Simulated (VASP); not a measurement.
# MoW14 (a cell with a defect) in VASP: a series of runs

The runs below take MoW14 (a cell with a defect) through relaxation of the atoms, with PBE.

Program: VASP 6.6.1. These are calculated values, not measurements. Logs are shortened: lines on timing, memory, paths and dates and some standing lists are left out, and cuts for length are marked.

## Step 1: The cell of the first run

The cell holds a defect, 15 atoms: a = 6.320 Å, b = 6.320 Å, c = 6.320 Å, α = 90.00°, β = 90.00°, γ = 90.00°.

## Step 2: Relaxation of the atoms, PBE

INCAR reads:

```
SYSTEM = MoW14
PREC = Accurate ; ENCUT = 520
EDIFF = 1E-6 ; ISMEAR = 0
SIGMA = 0.1 ; LREAL = Auto
LASPH = .TRUE. ; NELM = 80
ALGO = Normal ; ISIF = 2
LWAVE = .FALSE. ; LCHARG = .FALSE.
GGA = PE ; IBRION = 2
NSW = 80 ; EDIFFG = -0.03
KPAR = 4
```

KPOINTS reads:

```
Automatic mesh
0
G
  3 3 3
  0 0 0
```

POSCAR reads:

```
MoW14
1.0
    6.3200000000      0.0000000000      0.0000000000
    0.0000000000      6.3200000000      0.0000000000
    0.0000000000      0.0000000000      6.3200000000
Mo W
1 14
Direct
    0.2500000000     -0.2500000000     -0.2500000000
    0.5000000000      0.0000000000      0.0000000000
    0.0000000000      0.5000000000      0.0000000000
    0.0000000000      0.0000000000      0.5000000000
    0.2500000000      0.2500000000      0.2500000000
    0.5000000000      0.5000000000      0.0000000000
    0.5000000000      0.0000000000      0.5000000000
    0.7500000000      0.2500000000      0.2500000000
    0.0000000000      0.5000000000      0.5000000000
    0.2500000000      0.7500000000      0.2500000000
    0.2500000000      0.2500000000      0.7500000000
    0.5000000000      0.5000000000      0.5000000000
    0.7500000000      0.7500000000      0.2500000000
    0.7500000000      0.2500000000      0.7500000000
    0.7500000000      0.7500000000      0.7500000000
```

Potentials or basis: VASP PAW PBE potentials, release 64 (Mo_sv, W_sv).

Command:

```sh
$ cat potpaw_PBE.64/Mo_sv/POTCAR potpaw_PBE.64/W_sv/POTCAR > POTCAR
$ mpirun -np 4 vasp_std > vasp.out
```

OUTCAR:

```text
SYSTEM = MoW14
   PREC = Accurate
   ENCUT = 520
   EDIFF = 1E-6
   ISMEAR = 0
   LREAL = Auto
   LASPH = .TRUE.
   NELM = 80
   ISIF = 2
   GGA = PE
   IBRION = 2
   NSW = 80
   EDIFFG = -0.03

 ion  position               nearest neighbor table
   1  0.250  0.750  0.750-   2 2.74   3 2.74   4 2.74   6 2.74   7 2.74   9 2.74  12 2.74  11 3.16
                            10 3.16  15 3.16  10 3.16  11 3.16  15 3.16
   2  0.500  0.000  0.000-   1 2.74   5 2.74   8 2.74  10 2.74  11 2.74  13 2.74  14 2.74  15 2.74
                             6 3.16   7 3.16   7 3.16   6 3.16
   3  0.000  0.500  0.000-   1 2.74   5 2.74   8 2.74  10 2.74  11 2.74  13 2.74  14 2.74  15 2.74
                             9 3.16   6 3.16   9 3.16   6 3.16
   4  0.000  0.000  0.500-   1 2.74   5 2.74   8 2.74  10 2.74  11 2.74  13 2.74  14 2.74  15 2.74
                             9 3.16   7 3.16   9 3.16   7 3.16
   5  0.250  0.250  0.250-   2 2.74   3 2.74   4 2.74   6 2.74   7 2.74   9 2.74  12 2.74  10 3.16
                            11 3.16   8 3.16  11 3.16  10 3.16   8 3.16
   6  0.500  0.500  0.000-   1 2.74   5 2.74   8 2.74  10 2.74  11 2.74  13 2.74  14 2.74  15 2.74
                             2 3.16   3 3.16  12 3.16  12 3.16   2 3.16   3 3.16
   7  0.500  0.000  0.500-   1 2.74   5 2.74   8 2.74  10 2.74  11 2.74  13 2.74  14 2.74  15 2.74
                             2 3.16   4 3.16  12 3.16   2 3.16  12 3.16   4 3.16
   8  0.750  0.250  0.250-   2 2.74   3 2.74   4 2.74   6 2.74   7 2.74   9 2.74  12 2.74   5 3.16
                            13 3.16  14 3.16  14 3.16  13 3.16   5 3.16
   9  0.000  0.500  0.500-   1 2.74   5 2.74   8 2.74  10 2.74  11 2.74  13 2.74  14 2.74  15 2.74
                             3 3.16   4 3.16  12 3.16   3 3.16   4 3.16  12 3.16
  10  0.250  0.750  0.250-   2 2.74   3 2.74   4 2.74   6 2.74   7 2.74   9 2.74  12 2.74   1 3.16
                             5 3.16  13 3.16   1 3.16   5 3.16  13 3.16
  11  0.250  0.250  0.750-   2 2.74   3 2.74   4 2.74   6 2.74   7 2.74   9 2.74  12 2.74   1 3.16
                             5 3.16  14 3.16   5 3.16   1 3.16  14 3.16
  12  0.500  0.500  0.500-   1 2.74   5 2.74   8 2.74  10 2.74  11 2.74  13 2.74  14 2.74  15 2.74
                             9 3.16   7 3.16   6 3.16   6 3.16   7 3.16   9 3.16
  13  0.750  0.750  0.250-   2 2.74   3 2.74   4 2.74   6 2.74   7 2.74   9 2.74  12 2.74  10 3.16
                             8 3.16  15 3.16  15 3.16   8 3.16  10 3.16
  14  0.750  0.250  0.750-   2 2.74   3 2.74   4 2.74   6 2.74   7 2.74   9 2.74  12 2.74  11 3.16
                             8 3.16  15 3.16   8 3.16  15 3.16  11 3.16
  15  0.750  0.750  0.750-   2 2.74   3 2.74   4 2.74   6 2.74   7 2.74   9 2.74  12 2.74   1 3.16
                            13 3.16  14 3.16  13 3.16  14 3.16   1 3.16

  LATTYP: Found a simple cubic cell.
 ALAT       =     6.3200000000

  Lattice vectors:

 A1 = (   6.3200000000,   0.0000000000,   0.0000000000)
 A2 = (   0.0000000000,   6.3200000000,   0.0000000000)
 A3 = (   0.0000000000,   0.0000000000,   6.3200000000)

Analysis of symmetry for initial positions (statically):
=====================================================================
 Subroutine PRICEL returns:
 Original cell was already a primitive cell.

 Routine SETGRP: Setting up the symmetry group for a
 simple cubic supercell.

 Subroutine GETGRP returns: Found  6 space group operations
 (whereof  6 operations were pure point group operations)
 out of a pool of 48 trial point group operations.

The static configuration has the point symmetry C_3v.

Analysis of symmetry for dynamics (positions and initial velocities):
=====================================================================
 Subroutine PRICEL returns:
 Original cell was already a primitive cell.

 Routine SETGRP: Setting up the symmetry group for a
 simple cubic supercell.

 Subroutine GETGRP returns: Found  6 space group operations
 (whereof  6 operations were pure point group operations)
 out of a pool of 48 trial point group operations.

The dynamic configuration has the point symmetry C_3v.

 Subroutine INISYM returns: Found  6 space group operations
 (whereof  6 operations are pure point group operations),
 and found     1 'primitive' translations

----------------------------------------------------------------------------------------

                                     Primitive cell

  volume of cell :     252.4360

  direct lattice vectors                    reciprocal lattice vectors
[... 49 lines left out ...]

 Generating k-lattice:

  Cartesian coordinates                     Fractional coordinates (reciprocal lattice)
     0.052742616  0.000000000  0.000000000     0.333333333  0.000000000  0.000000000
     0.000000000  0.052742616  0.000000000     0.000000000  0.333333333  0.000000000
     0.000000000  0.000000000  0.052742616     0.000000000  0.000000000  0.333333333

  Length of vectors
     0.052742616  0.052742616  0.052742616

  Shift w.r.t. Gamma in fractional coordinates (k-lattice)
     0.000000000  0.000000000  0.000000000

 Subroutine IBZKPT returns following result:
 ===========================================

 Found      6 irreducible k-points:

 Following reciprocal coordinates:
            Coordinates               Weight
  0.000000  0.000000  0.000000      1.000000
  0.333333  0.000000  0.000000      6.000000
  0.333333  0.333333  0.000000      6.000000
  0.000000  0.333333  0.333333      6.000000
  0.333333  0.333333  0.333333      6.000000
 -0.333333  0.333333  0.333333      2.000000
   k-points           NKPTS =      6   k-points in BZ     NKDIM =      6   number of bands    NBANDS=    126
   number of dos      NEDOS =    301   number of ions     NIONS =     15
   total plane-waves  NPLWV = 110592
   dimension x,y,z NGX =    48 NGY =   48 NGZ =   48
   dimension x,y,z NGXF=    96 NGYF=   96 NGZF=   96
   ions per type =               1  14
   NGX,Y,Z   is equivalent  to a cutoff of  12.63, 12.63, 12.63 a.u.
   NGXF,Y,Z  is equivalent  to a cutoff of  25.25, 25.25, 25.25 a.u.
 SYSTEM =  MoW14
   PREC   = accura    normal or accurate (medium, high low for compatibility)
   ISTART =      0    job   : 0-new  1-cont  2-samecut
   ICHARG =      2    charge: 1-file 2-atom 10-const
   ISPIN  =      1    spin polarized calculation?
   LNONCOLLINEAR =      F non collinear calculations
   LSORBIT =      F    spin-orbit coupling
   LASPH  =      T    aspherical Exc in radial PAW
   ENCUT  =  520.0 eV  38.22 Ry    6.18 a.u.  11.75 11.75 11.75*2*pi/ulx,y,z
   NELM   =     80;   NELMIN=  2; NELMDL= -5     # of ELM steps
   EDIFF  = 0.1E-05   stopping-criterion for ELM
   LREAL  =      T    real-space projection
   EDIFFG = -.3E-01   stopping-criterion for IOM
   NSW    =     80    number of steps for IOM
   IBRION =      2    ionic relax: 0-MD 1-quasi-New 2-CG
   NFREE  =      1    steps in history (QN), initial steepest desc. (CG)
   ISIF   =      2    stress and relaxation
   ISYM   =      2    0-nonsym 1-usesym 2-fastsym
   POTIM  = 0.5000    time-step for ionic-motion
   TEBEG  =    0.0;   TEEND  =   0.0 temperature during run
   PSTRESS=    0.0 pullay stress
   NELECT =     210.0000    total number of electrons
   NUPDOWN=      -1.0000    fix difference up-down
   EMIN   =  10.00;   EMAX   =-10.00  energy-range for DOS
   EFERMI =   0.00;   METHOD = LEGACY
   ISMEAR =     0;   SIGMA  =   0.10  broadening in eV -4-tet -1-fermi 0-gaus
   EFERMI_NEDOS =   21; number of points for ismear=-14 and -15
   IALGO  =     38    algorithm
   IMIX   =      4    mixing-type and parameters
     AMIX     =   0.40;   BMIX     =  1.00
     AMIX_MAG =   1.60;   BMIX_MAG =  1.00
  volume/ion in A,a.u.               =      16.83       113.57
  Fermi-wavevector in a.u.,A,eV,Ry     =   1.539681  2.909576 32.254225  2.370619
  Thomas-Fermi vector in A             =   2.645875
   LORBIT       =      0    0 simple, 1 ext, 2 COOP (PROOUT), +10 PAW based schemes
   GGA     = PE    functional components
   LHFCALC =     F    Hartree Fock is set to
   AEXX    =    0.0000 exact exchange contribution
   IVDW    =     0    specifies the selected vdW correction
   LEPSILON=     F    determine dielectric tensor
   LRPA    =     F    only Hartree local field effects (RPA)
 conjugate gradient relaxation of ions
 non-spin polarized calculation
 Gauss-broadening in eV      SIGMA  =   0.10
  energy-cutoff  :      520.00
  volume of cell :      252.44
 maximum number of plane-waves:      6859
   NGX = 23   NGY = 23   NGZ = 23

--------------------------------------- Ionic step        1  -------------------------------------------

 number of electron     210.0000011 magnetization

 Free energy of the ion-electron system (eV)
  ---------------------------------------------------
  ext. energy  EPLUGINS =         0.00000000
  ---------------------------------------------------
  free energy    TOTEN  =      -188.83134944 eV

  energy without entropy =     -188.74976374  energy(sigma->0) =     -188.79055659

------------------------ aborting loop because EDIFF is reached ----------------------------------------

  FORCE on cell =-STRESS in cart. coord.  units (eV):
  Direction    XX          YY          ZZ          XY          YZ          ZX
  --------------------------------------------------------------------------------------
  -------------------------------------------------------------------------------------
  Total        0.5749910      0.5749910      0.5749910     -0.0581081      0.0581081     -0.0581081
  in kB        3.6493913      3.6493913      3.6493913     -0.3688041      0.3688041     -0.3688041
  external PRESSURE =       3.6493913 kB  Pullay stress =       0.0000000 kB
[... 134 lines left out ...]
--------------------------------------- Ionic step        4  -------------------------------------------

 number of electron     210.0000004 magnetization

 Free energy of the ion-electron system (eV)
  ---------------------------------------------------
  ext. energy  EPLUGINS =         0.00000000
  ---------------------------------------------------
  free energy    TOTEN  =      -188.89277099 eV

  energy without entropy =     -188.82031478  energy(sigma->0) =     -188.85654289

 E-fermi :  10.2929     XC(G=0): -13.1989

 val. band max:       10.2425342288   @ k =   0.0000   0.0000   0.0000
 cond. band min:      10.3046935175   @ k =   0.3333   0.0000   0.0000
 fundamental gap:      0.0621592886
 Fermi energy:        10.2928978586

 k-point     1 :       0.0000    0.0000    0.0000
  band No.  band energies     occupation
      1     -63.5835      2.00000
      2     -63.5215      2.00000
      3     -63.5215      2.00000
      4     -63.5075      2.00000
      5     -63.4919      2.00000
      6     -63.4832      2.00000
[... 709 lines left out ...]
    116      12.5839      0.00000
    117      12.5839      0.00000
 [bands above 117 left out]

------------------------ aborting loop because EDIFF is reached ----------------------------------------

  FORCE on cell =-STRESS in cart. coord.  units (eV):
  Direction    XX          YY          ZZ          XY          YZ          ZX
  --------------------------------------------------------------------------------------
  -------------------------------------------------------------------------------------
  Total       -0.6418606     -0.6418606     -0.6418606     -0.0904554      0.0904554     -0.0904554
  in kB       -4.0738033     -4.0738033     -4.0738033     -0.5741086      0.5741086     -0.5741086
  external PRESSURE =      -4.0738033 kB  Pullay stress =       0.0000000 kB
[... 30 lines left out ...]
  FREE ENERGIE OF THE ION-ELECTRON SYSTEM (eV)
  ---------------------------------------------------
  free  energy   TOTEN  =      -188.8927709918 eV

  energy  without entropy=     -188.8203147791  energy(sigma->0) =     -188.85654289

 reached required accuracy - stopping structural energy minimisation
```

Run time: 3.2 min. Hardware: 4 MPI ranks of Intel Xeon 6975P-C (Granite Rapids), shared host; peak memory 0.42 GiB.

Results:

```
Free energy                  : -188.8928 eV
Energy gained by relaxing    : 4.1 meV/atom
Ionic steps                  : 4
Pressure after relaxing      : -0.4 GPa
Largest force after relaxing : 0.015 eV/Å
```

Forces in eV/Å, atoms in the order of the input:
```
Mo  -0.008  0.008  0.008
W   -0.002 -0.005 -0.005
W    0.005  0.002 -0.005
W    0.005 -0.005  0.002
W   -0.008 -0.006 -0.006
W    0.000  0.000 -0.005
W    0.000 -0.005  0.000
W   -0.006  0.006  0.006
W    0.005  0.000  0.000
W    0.007 -0.007  0.010
W    0.007  0.010 -0.007
W   -0.008  0.008  0.008
W    0.006  0.008 -0.006
W    0.006 -0.006  0.008
W   -0.010 -0.007 -0.007
```

Step by step:
| step | energy change (eV) | largest force (eV/Å) | pressure (GPa) |
| --- | --- | --- | --- |
| 1 | 0.0000 | 0.5928 | 0.36 |
| 2 | -0.0612 | 0.0379 | -0.41 |
| 3 | -0.0612 | 0.0395 | -0.40 |
| 4 | -0.0614 | 0.0148 | -0.41 |

Final structure:
```cif
data_structure
_symmetry_space_group_name_H-M 'P 1'
_symmetry_Int_Tables_number 1
_cell_length_a 6.3200
_cell_length_b 6.3200
_cell_length_c 6.3200
_cell_angle_alpha 90.000
_cell_angle_beta 90.000
_cell_angle_gamma 90.000
_cell_volume 252.44
loop_
_atom_site_label
_atom_site_type_symbol
_atom_site_fract_x
_atom_site_fract_y
_atom_site_fract_z
_atom_site_occupancy
Mo1 Mo 0.24755 0.75245 0.75245 1
W1 W 0.49988 0.99971 0.99971 1
W2 W 0.00029 0.50012 0.99971 1
W3 W 0.00029 0.99971 0.50012 1
W4 W 0.24744 0.24728 0.24728 1
W5 W 0.49978 0.50022 0.00003 1
W6 W 0.49978 0.00003 0.50022 1
W7 W 0.75236 0.24764 0.24764 1
W8 W 0.99997 0.50022 0.50022 1
W9 W 0.24765 0.75235 0.24769 1
W10 W 0.24765 0.24769 0.75235 1
W11 W 0.49961 0.50039 0.50039 1
W12 W 0.75272 0.75256 0.24728 1
W13 W 0.75272 0.24728 0.75256 1
W14 W 0.75231 0.75235 0.75235 1
```

Caveat: spin-orbit coupling is left out, which moves the levels of the heavy elements.

## Step 3: Relaxation of the atoms, PBE

INCAR reads:

```
PREC     = Accurate       # precision mode
ENCUT    = 520            # plane-wave cutoff, eV
EDIFF    = 1E-7           # SCF threshold, eV
ISMEAR   = 0              # smearing method
SIGMA    = 0.1            # smearing width, eV
LREAL    = Auto         
LASPH    = T              # aspherical terms in the spheres
NELM     = 100            # most SCF steps
ALGO     = Normal         # electronic algorithm
ISIF     = 2              # what is computed and relaxed
LWAVE    = F              # write WAVECAR
LCHARG   = F              # write CHGCAR
GGA      = PE             # functional
IBRION   = 2              # ionic algorithm
NSW      = 80             # ionic steps
EDIFFG   = -0.03          # ionic threshold
KPAR     = 4
```

KPOINTS reads:

```
Automatic mesh
0
Gamma
  3 3 3
```

POSCAR reads:

```
MoW14
1.0
    6.3200000000      0.0000000000      0.0000000000
    0.0000000000      6.3200000000      0.0000000000
    0.0000000000      0.0000000000      6.3200000000
Mo W
1 14
Direct
   -0.0005091000      0.0058689000      0.0098094000
    0.4981042000      0.0016413000     -0.0072231000
   -0.0033523000      0.5075586000     -0.0012037000
    0.0047155000     -0.0000038000      0.5034849000
    0.2532528000      0.2600990000      0.2528819000
    0.5009354000      0.5029273000     -0.0027793000
    0.4950402000     -0.0120326000      0.5033714000
    0.7513230000      0.2484115000      0.2544957000
    0.0019552000      0.4986287000      0.5036006000
    0.2529479000      0.7538217000      0.2556963000
    0.2520022000      0.2536081000      0.7497636000
    0.4955074000      0.4992456000      0.5003149000
    0.7454126000      0.7498335000      0.2515455000
    0.7457330000      0.2495571000      0.7511038000
    0.7498516000      0.7560672000      0.7450170000
```

Potentials or basis: VASP PAW PBE potentials, release 64 (Mo_sv, W_sv).

Command:

```sh
$ cat potpaw_PBE.64/Mo_sv/POTCAR potpaw_PBE.64/W_sv/POTCAR > POTCAR
$ mpirun -np 4 vasp_std > vasp.out
```

Wall time 16 min (4 MPI ranks of Intel Xeon 6975P-C (Granite Rapids), shared host); peak memory 0.55 GiB.

Results (log left out):

| Item | Value |
| --- | --- |
| Free energy | -188.8928 eV |
| Energy gained by relaxing | 14.4 meV/atom |
| Ionic steps | 10 |
| Pressure after relaxing | -0.4 GPa |
| Largest force after relaxing | 0.012 eV/Å |

Forces on the atoms (eV/Å):
```
Mo   0.006  0.002 -0.004
W    0.010  0.003  0.004
W   -0.003 -0.006  0.004
W   -0.005  0.004 -0.004
W   -0.005  0.002  0.001
W   -0.004  0.005 -0.006
W   -0.007 -0.006 -0.001
W    0.003  0.000  0.000
W    0.002  0.007  0.002
W   -0.003  0.001 -0.002
W   -0.003  0.005  0.003
W    0.006 -0.009 -0.005
W   -0.002 -0.003  0.000
W   -0.001 -0.002  0.006
W    0.005 -0.003  0.002
```

Stress tensor (GPa, compression positive):
```
-0.40 -0.05 -0.05
-0.05 -0.40  0.05
-0.05  0.05 -0.40
```

The path:
| step | energy change (eV) | largest force (eV/Å) | pressure (GPa) |
| --- | --- | --- | --- |
| 1 | 0.0000 | 1.0114 | 0.27 |
| 2 | -0.1867 | 0.3694 | -0.37 |
| 3 | -0.1869 | 0.3577 | -0.37 |
| 4 | -0.2101 | 0.1400 | -0.43 |
| 5 | -0.2120 | 0.1464 | -0.43 |
| 6 | -0.2147 | 0.0740 | -0.40 |
| 7 | -0.2147 | 0.0728 | -0.39 |
| 8 | -0.2156 | 0.0420 | -0.39 |
| 9 | -0.2157 | 0.0327 | -0.39 |
| 10 | -0.2159 | 0.0124 | -0.40 |

Final structure:
```yaml
crystal:
  lattice:
    - [6.32000, 0.00000, 0.00000]
    - [0.00000, 6.32000, 0.00000]
    - [0.00000, 0.00000, 6.32000]
  atoms:
    - { symbol: Mo, position: [0.00211, 0.99898, 0.99869] }
    - { symbol: W, position: [0.49731, 0.99948, 0.99910] }
    - { symbol: W, position: [0.00172, 0.50381, 0.99911] }
    - { symbol: W, position: [0.00176, 0.99947, 0.50345] }
    - { symbol: W, position: [0.24958, 0.25144, 0.25110] }
    - { symbol: W, position: [0.49670, 0.50450, 0.99868] }
    - { symbol: W, position: [0.49675, 0.99904, 0.50420] }
    - { symbol: W, position: [0.74996, 0.25125, 0.25085] }
    - { symbol: W, position: [0.00224, 0.50449, 0.50419] }
    - { symbol: W, position: [0.24923, 0.75200, 0.25123] }
    - { symbol: W, position: [0.24921, 0.25148, 0.75164] }
    - { symbol: W, position: [0.49724, 0.50402, 0.50362] }
    - { symbol: W, position: [0.74976, 0.75170, 0.25112] }
    - { symbol: W, position: [0.74975, 0.25152, 0.75125] }
    - { symbol: W, position: [0.74961, 0.75206, 0.75165] }
```

Levels at points of the mesh, in eV from the Fermi level:
```
           k point  band 103  band 104  band 105  band 106  band 107  band 108
(0.00, 0.00, 0.00)     -0.11     -0.05     -0.05      1.06      1.07      1.08
```

Caveat: spin-orbit coupling is left out, which moves the levels of the heavy elements.
